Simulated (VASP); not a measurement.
Set up this calculation in VASP 6.6.1, as the native input.

| Property | Result |
| --- | --- |
| Task | single point |
| Functional | PBE |
| Potentials or basis | VASP PAW PBE potentials, release 64 (Ca_sv, Ta_pv, O) |
| Cutoff | 520 eV |
| k mesh | 6 × 6 × 4 |
| Occupations | gaussian, width 0.1 eV |
| Spin | collinear spin |
| Starting moments | [0.0, 0.0, 1.0, 0.0, 0.0, 0.0] μB |
| Dipole correction | no |
| Further INCAR settings | ALGO = Normal; EDIFF = 1e-06; NBANDS = 38 |

The structure of Ca2TaO3 lies in POSCAR:

```
Ca2TaO3
1.0
    3.6654240794      0.0000000000      0.0000000000
   -1.8327120397      3.1743503684      0.0000000000
    0.0000000000      0.0000000000     10.2210861038
Ca Ta O
2 1 3
Direct
    0.0000000000      0.0000000000      0.1934135066
    0.0000000000      0.0000000000      0.8065864934
    0.0000000000      0.0000000000      0.5000000000
    0.0000000000      0.0000000000      0.0000000000
    0.3333333333      0.6666666667      0.0000000000
    0.6666666667      0.3333333333      0.0000000000
```

The cell was generated, and may not be a known phase.

These files were run (other wordings do the same):

INCAR

```
ALGO = Normal
EDIFF = 1E-6
ENCUT = 520
GGA = PE
ISIF = 2
ISMEAR = 0
ISPIN = 2
LASPH = T
LCHARG = F
LMAXMIX = 4
LORBIT = 11
LREAL = F
LWAVE = F
MAGMOM = 0 0 1 0 0 0
NBANDS = 38
NELM = 150
PREC = Accurate
SIGMA = 0.1
```

KPOINTS

```
k-points
0
Gamma
  6 6 4
```

Potentials or basis: VASP PAW PBE potentials, release 64 (Ca_sv, Ta_pv, O).

Run with:

```console
$ cat potpaw_PBE.64/Ca_sv/POTCAR potpaw_PBE.64/Ta_pv/POTCAR potpaw_PBE.64/O/POTCAR > POTCAR
$ mpirun -np 1 vasp_std > vasp.out
```

Results of the run:

The pressure is 0.1 GPa. The largest force is 0.186 eV/Å, the net moment is 1.09 μB per cell and the site moments are Ca +0.01; Ta +0.72; O +0.01, -0.01 (each value once) μB. The valence electrons inside the program's atomic spheres are Ca 8.24; Ta 8.38; O 4.91, 4.72 (each value once).

Wall time 5.8 min on 1 thread of Intel(R) Xeon(R) Platinum 8259CL CPU @ 2.50GHz (Skylake/Cascade Lake), with other jobs on the host, peak memory 0.38 GiB.
